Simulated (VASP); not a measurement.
A run of VASP 6.6.1:

The input INCAR:

```
SYSTEM = GaSb
ALGO = Normal ; DIPOL = 0.5 0.5 0.381
EDIFF = 1E-6 ; ENCUT = 400
GGA = PE ; GGA_COMPAT = .FALSE.
IDIPOL = 3 ; ISIF = 2
ISMEAR = 0 ; IVDW = 12
LASPH = .TRUE. ; LCHARG = .FALSE.
LDIPOL = .TRUE. ; LREAL = .FALSE.
LWAVE = .FALSE. ; NBANDS = 26
NELM = 120 ; NELMDL = -8
PREC = Accurate ; SIGMA = 0.05
```

Contents of KPOINTS:

```
k-points
0
G
  6 6 1
  0 0 0
```

Contents of POSCAR:

```
GaSb
1.0
    4.3491655498      0.0000000000      0.0000000000
   -2.1745827749      3.7664878514      0.0000000000
    0.0000000000      0.0000000000     18.9102909690
Ga Sb
2 2
Direct
    0.3333333333      0.6666666667      0.2752546480
    1.1111111111      0.5555555556      0.5240686664
    0.6666666667      0.3333333333      0.2379656668
    0.7777777778      0.8888888889      0.4867796852
```

Potentials or basis: VASP PAW PBE potentials, release 64 (Ga_d, Sb).

Run with:

```console
$ cat potpaw_PBE.64/Ga_d/POTCAR potpaw_PBE.64/Sb/POTCAR > POTCAR
$ mpirun -np 1 vasp_std > vasp.out
```

Hardware: 1 thread of Intel(R) Xeon(R) Processor (Emerald Rapids), on a shared host.

**Question.** Estimate the wall time of this run.

**Answer.** Run time: 2.4 min on 1 thread of Intel(R) Xeon(R) Processor (Emerald Rapids), on a shared host, peak memory 0.32 GiB. Counts: scf iterations 24, k points 13.
